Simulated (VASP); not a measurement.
Here is a VASP 6.6.1 calculation.

The input INCAR:

```
SYSTEM = Si6Cl
  PREC = Accurate
  ENCUT = 520
  EDIFF = 1E-6
  ISMEAR = 0
  SIGMA = 0.05
  LREAL = .False.
  LASPH = .True.
  NELM = 150
  ALGO = Normal
  ISIF = 2
  LWAVE = .False.
  LCHARG = .True.
  ISPIN = 2
  MAGMOM = 0 0 0 0 0 0 1
  LORBIT = 11
  LDIPOL = .True.
  IDIPOL = 3
  DIPOL = 0.5 0.5 0.335
  GGA = PE
  LELF = .True.
  LVHAR = .True.
  LVACPOTAV = .True.
  NBANDS = 28
```

Contents of KPOINTS:

```
Automatic mesh
0
Gamma
  7 5 1
  0 0 0
```

The input POSCAR:

```
Si6Cl
1.0
    3.8675355695      0.0000000000      0.0000000000
    0.0000000000      5.4695212554      0.0000000000
    0.0000000000      0.0000000000     19.2238421361
Si Cl
6 1
Direct
    0.5000000000      0.0000000000      0.2080749505
    0.0000000000      0.2500000000      0.2080749505
    0.0000000000      0.5024402202      0.3062860998
    0.5000000000      0.7475597798      0.3062860998
    0.5000000000      0.0098635024      0.4017845174
    0.0000000000      0.2401364976      0.4017845174
    0.8333333333      0.1765301691      0.5148687862
```

Potentials or basis: VASP PAW PBE potentials, release 64 (Si, Cl).

Run with:

```bash
$ cat potpaw_PBE.64/Si/POTCAR potpaw_PBE.64/Cl/POTCAR > POTCAR
$ mpirun -np 1 vasp_std > vasp.out
```

(1) Predict the largest force.

(2) What does it give for the net moment?

Results:

(1) 0.975 eV/Å.

(2) 0.00 μB per cell.

Timing: the PBE single point behind this (7 atoms in its input) needed 14 min of wall time on one MPI rank of Intel Xeon Platinum 8259CL (Skylake/Cascade Lake). The host was shared with other jobs, which can slow a run.
